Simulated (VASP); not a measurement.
Input of a VASP 6.6.1 run:

Contents of INCAR:

```
PREC = Accurate
ENCUT = 600
EDIFF = 1E-8
ISMEAR = 0
SIGMA = 0.01
LREAL = False
LASPH = True
NELM = 80
ALGO = Normal
ISIF = 3
LWAVE = False
LCHARG = False
NBANDS = 11
IBRION = 6
NFREE = 2
POTIM = 0.015
NSW = 1
```

Contents of KPOINTS:

```
Automatic mesh
0
Gamma
  12 12 12
```

POSCAR

```
BN
1.0
    0.0000000000      1.6737000000      1.6737000000
    1.6737000000      0.0000000000      1.6737000000
    1.6737000000      1.6737000000      0.0000000000
B N
1 1
Direct
    0.0000000000      0.0000000000      0.0000000000
    0.2500000000      0.2500000000      0.2500000000
```

Potentials or basis: VASP PAW LDA potentials, release 64 (B, N).

The run is started by

```sh
$ cat potpaw_LDA.64/B/POTCAR potpaw_LDA.64/N/POTCAR > POTCAR
$ mpirun -np 1 vasp_std > vasp.out
```

(1) Estimate the elastic constants C11, C12, C44.

(2) What does it give for the Voigt bulk modulus?

(3) What does it give for the highest phonon frequency at Γ, LO-TO splitting left out?

## Answers

(1) 1288, 540, 700 GPa.

(2) 789 GPa.

(3) 1356 cm⁻¹.

Note on the elastic constants: the cell is under a pressure of 118 GPa, the mean of the first three numbers on the first "in kB" line of OUTCAR. By convention, VASP's IBRION = 6 tables give the curvature of the energy in logarithmic strain, while the moduli and stability follow from the slopes of stress against strain. In a stressed cell the two differ by the pressure in the nine constants of the upper-left block (C11, C12, …, C33). So 118 GPa was added to those nine, and the others, such as C44, are unchanged. That makes C11 1288 GPa in place of 1169, and the Voigt bulk modulus 789 GPa in place of 670.

Caveat: the cell is under stress, which shifts elastic constants.

Timing: the LDA elastic-constant run behind this (2 atoms in its input) took 2.6 min (wall time) on one MPI rank of Intel Xeon 6975P-C (Granite Rapids). The host was shared with other jobs.
